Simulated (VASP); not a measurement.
Mo:

```
Mo
1.0
    -1.58003    1.58003    1.58003
     1.58003   -1.58003    1.58003
     1.58003    1.58003   -1.58003
Mo
1
Direct
  0.00000 0.00000 0.00000
```

Program: VASP 6.6.1. Alike in all runs: no spin polarisation; cell as given; k mesh 16 × 16 × 16; smearing fermi-dirac 0.03 eV.

Task: Order these runs on this cell by their pressure, lowest first.
A. level PBE; potentials or basis VASP PAW PBE potentials, release 64 (Mo_sv); cutoff (eV) 500
B. level PBEsol; potentials or basis VASP PAW PBE potentials, release 64 (Mo_sv); cutoff (eV) 500
C. level r2SCAN; potentials or basis VASP PAW PBE potentials, release 64 (Mo_sv); cutoff (eV) 550
D. level LDA; potentials or basis VASP PAW LDA potentials, release 64 (Mo_sv); cutoff (eV) 400

Result: D (-12.1 GPa), B (-7.3 GPa), C (-1.6 GPa), A (0.5 GPa).

Caveats: the cell stands under tension (at least some runs); the PAW data sets were made with another functional, which shifts forces and pressure a little (at least some runs).

Run times: 4 timed runs behind this took 6.7 to 35 s of wall time each, on one MPI rank of Intel Xeon 6975P-C (Granite Rapids). Among them: PBE single point, 7.6 s; r2SCAN single point, 35 s. The times give a sense of scale, and aren't a controlled comparison. The hosts were shared with other jobs, which can slow a run.
